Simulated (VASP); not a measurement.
# Si7Mo (P-43m) in VASP: relaxation of cell and atoms with PBE

Aim: the relaxation of cell and atoms of Si7Mo with PBE.

Everything below comes from runs of VASP 6.6.1. Logs are shortened: lines on timing, memory, paths and dates and some standing lists are left out, and cuts for length are marked.

## 1. The cell of the first run

The structure is cubic, space group P-43m (No. 215). Conventional cell: a = 5.447 Å, b = 5.447 Å, c = 5.447 Å, α = 90.00°, β = 90.00°, γ = 90.00°. Si (site symmetry 3m) has 3 Si at 2.35 Å and 1 Mo at 2.38 Å within 3.1 Å. Within 3.1 Å of Si (site symmetry -42m) lie 4 Si at 2.35 Å. Within 3.1 Å of Mo (site symmetry -43m) lie 4 Si at 2.38 Å.

The cell was generated, and may not be a known phase.

## 2. Relaxation of cell and atoms, PBE

Input file INCAR:

```
SYSTEM = Si7Mo
  ALGO = Normal
  EDIFF = 1E-7
  EDIFFG = -0.08
  ENCUT = 500
  GGA = PE
  GGA_COMPAT = .False.
  IBRION = 2
  ISIF = 3
  ISMEAR = 0
  LASPH = .True.
  LCHARG = .False.
  LREAL = .False.
  LWAVE = .False.
  NELM = 120
  NELMIN = 4
  NSW = 36
  PREC = Accurate
  SIGMA = 0.2
```

Input file KPOINTS:

```
k-points
0
Gamma
  3 3 3
  0 0 0
```

Input file POSCAR:

```
Si7Mo
1.0
    5.4465663000      0.0000000000      0.0000000000
    0.0000000000      5.4465663000      0.0000000000
    0.0000000000      0.0000000000      5.4465663000
Si Mo
7 1
Direct
    0.2526152100      0.2526152100      0.2526152100
    0.0000000000      0.5000000000      0.5000000000
    0.5000000000      0.5000000000      0.0000000000
    0.5000000000      0.0000000000      0.5000000000
    0.7473847900      0.2526152100      0.7473847900
    0.7473847900      0.7473847900      0.2526152100
    0.2526152100      0.7473847900      0.7473847900
    0.0000000000      0.0000000000      0.0000000000
```

Potentials or basis: VASP PAW PBE potentials, release 64 (Si, Mo_sv).

Launch:

```bash
$ cat potpaw_PBE.64/Si/POTCAR potpaw_PBE.64/Mo_sv/POTCAR > POTCAR
$ mpirun -np 1 vasp_std > vasp.out
```

OUTCAR:

```text
SYSTEM = Si7Mo
   EDIFF = 1E-7
   EDIFFG = -0.08
   ENCUT = 500
   GGA = PE
   IBRION = 2
   ISIF = 3
   ISMEAR = 0
   LASPH = .True.
   LREAL = .False.
   NELM = 120
   NELMIN = 4
   NSW = 36
   PREC = Accurate

 ion  position               nearest neighbor table
   1  0.253  0.253  0.253-   2 2.35   3 2.35   4 2.35   8 2.38
   2  0.000  0.500  0.500-   1 2.35   5 2.35   6 2.35   7 2.35
   3  0.500  0.500  0.000-   1 2.35   5 2.35   6 2.35   7 2.35
   4  0.500  0.000  0.500-   1 2.35   5 2.35   6 2.35   7 2.35
   5  0.747  0.253  0.747-   2 2.35   3 2.35   4 2.35   8 2.38
   6  0.747  0.747  0.253-   2 2.35   3 2.35   4 2.35   8 2.38
   7  0.253  0.747  0.747-   2 2.35   3 2.35   4 2.35   8 2.38
   8  0.000  0.000  0.000-   1 2.38   5 2.38   6 2.38   7 2.38

  LATTYP: Found a simple cubic cell.
 ALAT       =     5.4465663000

  Lattice vectors:

 A1 = (   5.4465663000,   0.0000000000,   0.0000000000)
 A2 = (   0.0000000000,   5.4465663000,   0.0000000000)
 A3 = (   0.0000000000,   0.0000000000,   5.4465663000)

Analysis of symmetry for initial positions (statically):
=====================================================================
 Subroutine PRICEL returns:
 Original cell was already a primitive cell.

 Routine SETGRP: Setting up the symmetry group for a
 simple cubic supercell.

 Subroutine GETGRP returns: Found 24 space group operations
 (whereof 24 operations were pure point group operations)
 out of a pool of 48 trial point group operations.

The static configuration has the point symmetry T_d .

Analysis of symmetry for dynamics (positions and initial velocities):
=====================================================================
 Subroutine PRICEL returns:
 Original cell was already a primitive cell.

 Routine SETGRP: Setting up the symmetry group for a
 simple cubic supercell.

 Subroutine GETGRP returns: Found 24 space group operations
 (whereof 24 operations were pure point group operations)
 out of a pool of 48 trial point group operations.

The dynamic configuration has the point symmetry T_d .

 Subroutine INISYM returns: Found 24 space group operations
 (whereof 24 operations are pure point group operations),
 and found     1 'primitive' translations

----------------------------------------------------------------------------------------

                                     Primitive cell

  volume of cell :     161.5728

  direct lattice vectors                    reciprocal lattice vectors
     5.446566300  0.000000000  0.000000000     0.183601914  0.000000000  0.000000000
     0.000000000  5.446566300  0.000000000     0.000000000  0.183601914  0.000000000
     0.000000000  0.000000000  5.446566300     0.000000000  0.000000000  0.183601914

  length of vectors
     5.446566300  5.446566300  5.446566300     0.183601914  0.183601914  0.183601914

  position of ions in fractional coordinates (direct lattice)
     0.252615210  0.252615210  0.252615210
     0.000000000  0.500000000  0.500000000
     0.500000000  0.500000000  0.000000000
     0.500000000  0.000000000  0.500000000
     0.747384790  0.252615210  0.747384790
     0.747384790  0.747384790  0.252615210
     0.252615210  0.747384790  0.747384790
     0.000000000  0.000000000  0.000000000

  ion indices of the primitive-cell ions
   primitive index   ion index
                 1           1
                 2           2
                 3           3
                 4           4
                 5           5
                 6           6
                 7           7
                 8           8

----------------------------------------------------------------------------------------

 KPOINTS: k-points

Automatic generation of k-mesh.
 Grid dimensions read from file:
 generate k-points for:    3    3    3

 Generating k-lattice:

  Cartesian coordinates                     Fractional coordinates (reciprocal lattice)
     0.061200638  0.000000000  0.000000000     0.333333333  0.000000000  0.000000000
     0.000000000  0.061200638  0.000000000     0.000000000  0.333333333  0.000000000
     0.000000000  0.000000000  0.061200638     0.000000000  0.000000000  0.333333333

  Length of vectors
     0.061200638  0.061200638  0.061200638

  Shift w.r.t. Gamma in fractional coordinates (k-lattice)
     0.000000000  0.000000000  0.000000000

 Subroutine IBZKPT returns following result:
 ===========================================

 Found      4 irreducible k-points:

 Following reciprocal coordinates:
            Coordinates               Weight
  0.000000  0.000000  0.000000      1.000000
  0.333333  0.000000  0.000000      6.000000
  0.333333  0.333333  0.000000     12.000000
  0.333333  0.333333  0.333333      8.000000
   k-points           NKPTS =      4   k-points in BZ     NKDIM =      4   number of bands    NBANDS=     26
   number of dos      NEDOS =    301   number of ions     NIONS =      8
   total plane-waves  NPLWV =  64000
   dimension x,y,z NGX =    40 NGY =   40 NGZ =   40
   dimension x,y,z NGXF=    80 NGYF=   80 NGZF=   80
   ions per type =               7   1
   NGX,Y,Z   is equivalent  to a cutoff of  12.21, 12.21, 12.21 a.u.
   NGXF,Y,Z  is equivalent  to a cutoff of  24.42, 24.42, 24.42 a.u.
 SYSTEM =  Si7Mo
   PREC   = accura    normal or accurate (medium, high low for compatibility)
   ISTART =      0    job   : 0-new  1-cont  2-samecut
   ICHARG =      2    charge: 1-file 2-atom 10-const
   ISPIN  =      1    spin polarized calculation?
   LNONCOLLINEAR =      F non collinear calculations
   LSORBIT =      F    spin-orbit coupling
   LASPH  =      T    aspherical Exc in radial PAW
   ENCUT  =  500.0 eV  36.75 Ry    6.06 a.u.   9.93  9.93  9.93*2*pi/ulx,y,z
   NELM   =    120;   NELMIN=  4; NELMDL= -5     # of ELM steps
   EDIFF  = 0.1E-06   stopping-criterion for ELM
   LREAL  =      F    real-space projection
   EDIFFG = -.8E-01   stopping-criterion for IOM
   NSW    =     36    number of steps for IOM
   IBRION =      2    ionic relax: 0-MD 1-quasi-New 2-CG
   NFREE  =      1    steps in history (QN), initial steepest desc. (CG)
   ISIF   =      3    stress and relaxation
   ISYM   =      2    0-nonsym 1-usesym 2-fastsym
   POTIM  = 0.5000    time-step for ionic-motion
   TEBEG  =    0.0;   TEEND  =   0.0 temperature during run
   PSTRESS=    0.0 pullay stress
   NELECT =      42.0000    total number of electrons
   NUPDOWN=      -1.0000    fix difference up-down
   EMIN   =  10.00;   EMAX   =-10.00  energy-range for DOS
   EFERMI =   0.00;   METHOD = LEGACY
   ISMEAR =     0;   SIGMA  =   0.20  broadening in eV -4-tet -1-fermi 0-gaus
   EFERMI_NEDOS =   21; number of points for ismear=-14 and -15
   IALGO  =     38    algorithm
   IMIX   =      4    mixing-type and parameters
     AMIX     =   0.40;   BMIX     =  1.00
     AMIX_MAG =   1.60;   BMIX_MAG =  1.00
  volume/ion in A,a.u.               =      20.20       136.29
  Fermi-wavevector in a.u.,A,eV,Ry     =   1.044805  1.974395 14.852350  1.091617
  Thomas-Fermi vector in A             =   2.179573
   LORBIT       =      0    0 simple, 1 ext, 2 COOP (PROOUT), +10 PAW based schemes
   GGA     = PE    functional components
   LHFCALC =     F    Hartree Fock is set to
   AEXX    =    0.0000 exact exchange contribution
   IVDW    =     0    specifies the selected vdW correction
   LEPSILON=     F    determine dielectric tensor
   LRPA    =     F    only Hartree local field effects (RPA)
 conjugate gradient relaxation of ions
 non-spin polarized calculation
 Gauss-broadening in eV      SIGMA  =   0.20
  energy-cutoff  :      500.00
  volume of cell :      161.57
 maximum number of plane-waves:      4108
 NGX is ok and might be reduce to    40

--------------------------------------- Ionic step        1  -------------------------------------------

 number of electron      41.9999997 magnetization

 Free energy of the ion-electron system (eV)
  ---------------------------------------------------
  ext. energy  EPLUGINS =         0.00000000
  ---------------------------------------------------
  free energy    TOTEN  =       -45.59008770 eV

  energy without entropy =      -45.43901657  energy(sigma->0) =      -45.51455214

------------------------ aborting loop because EDIFF is reached ----------------------------------------

  FORCE on cell =-STRESS in cart. coord.  units (eV):
  Direction    XX          YY          ZZ          XY          YZ          ZX
  --------------------------------------------------------------------------------------
  -------------------------------------------------------------------------------------
  Total        4.1688705      4.1688705      4.1688705     -0.0000000      0.0000000      0.0000000
  in kB       41.3390603     41.3390603     41.3390603     -0.0000000      0.0000000      0.0000000
  external PRESSURE =      41.3390603 kB  Pullay stress =       0.0000000 kB
[... 69 lines left out ...]
  energy  without entropy=      -45.4747138247  energy(sigma->0) =      -45.55469006

--------------------------------------- Ionic step        3  -------------------------------------------

 number of electron      41.9999995 magnetization

 Free energy of the ion-electron system (eV)
  ---------------------------------------------------
  ext. energy  EPLUGINS =         0.00000000
  ---------------------------------------------------
  free energy    TOTEN  =       -45.68202615 eV

  energy without entropy =      -45.52551931  energy(sigma->0) =      -45.60377273

 E-fermi :   5.6189     XC(G=0):  -9.5063

 val. band max:        5.5238952367   @ k =   0.3333   0.3333   0.0000
 cond. band min:       5.6602431023   @ k =   0.3333   0.3333   0.3333
 fundamental gap:      0.1363478655
 Fermi energy:         5.6189092600

 k-point     1 :       0.0000    0.0000    0.0000
  band No.  band energies     occupation
      1     -54.6671      2.00000
      2     -28.8266      2.00000
      3     -28.8266      2.00000
      4     -28.8266      2.00000
      5      -5.7342      2.00000
      6      -2.2020      2.00000
[... 140 lines left out ...]
  FREE ENERGIE OF THE ION-ELECTRON SYSTEM (eV)
  ---------------------------------------------------
  free  energy   TOTEN  =       -45.6820261509 eV

  energy  without entropy=      -45.5255193127  energy(sigma->0) =      -45.60377273

 reached required accuracy - stopping structural energy minimisation
```

Wall time 73 s (1 thread of Intel Xeon 8481C, shared host); peak memory 0.24 GiB.

What came out:

* Free energy: -45.6820 eV
* Relaxed volume: 21.08 Å³/atom
* Relaxed cell: a = 5.525 Å, b = 5.525 Å, c = 5.525 Å, α = 90.00°, β = 90.00°, γ = 90.00°
* Space group after relaxing (to 0.1 Å): P-43m (No. 215)
* Energy gained by relaxing: 11.5 meV/atom
* Ionic steps: 3
* Pressure after relaxing: 0.0 GPa
* Largest force after relaxing: 0.015 eV/Å
* Band gap on the k mesh: zero (bands 21 and 22 overlap by 1.14 eV)

Forces in eV/Å, atoms in the order of the input:
```
Si   0.009  0.009  0.009
Si   0.000  0.000  0.000
Si   0.000  0.000  0.000
Si   0.000  0.000  0.000
Si  -0.009  0.009 -0.009
Si  -0.009 -0.009  0.009
Si   0.009 -0.009 -0.009
Mo   0.000  0.000  0.000
```

The path:
| step | energy change (eV) | largest force (eV/Å) | pressure (GPa) | volume (Å³) |
| --- | --- | --- | --- | --- |
| 1 | 0.0000 | 0.2699 | 4.13 | 161.57 |
| 2 | -0.0446 | 0.1506 | -2.62 | 174.07 |
| 3 | -0.0919 | 0.0150 | -0.02 | 168.67 |

Final structure:
```
Si Mo
1.0
     5.52515    0.00000    0.00000
     0.00000    5.52515    0.00000
     0.00000    0.00000    5.52515
Si Mo
7 1
Direct
  0.25342 0.25342 0.25342
  0.00000 0.50000 0.50000
  0.50000 0.50000 0.00000
  0.50000 0.00000 0.50000
  0.74658 0.25342 0.74658
  0.74658 0.74658 0.25342
  0.25342 0.74658 0.74658
  0.00000 0.00000 0.00000
```

Caveat: the k points lie up to 0.38 Å⁻¹ apart in the final cell, too coarse for converged energies and pressures of a metal.

The gap in the log of VASP goes by the Fermi energy; the results here count the filled bands.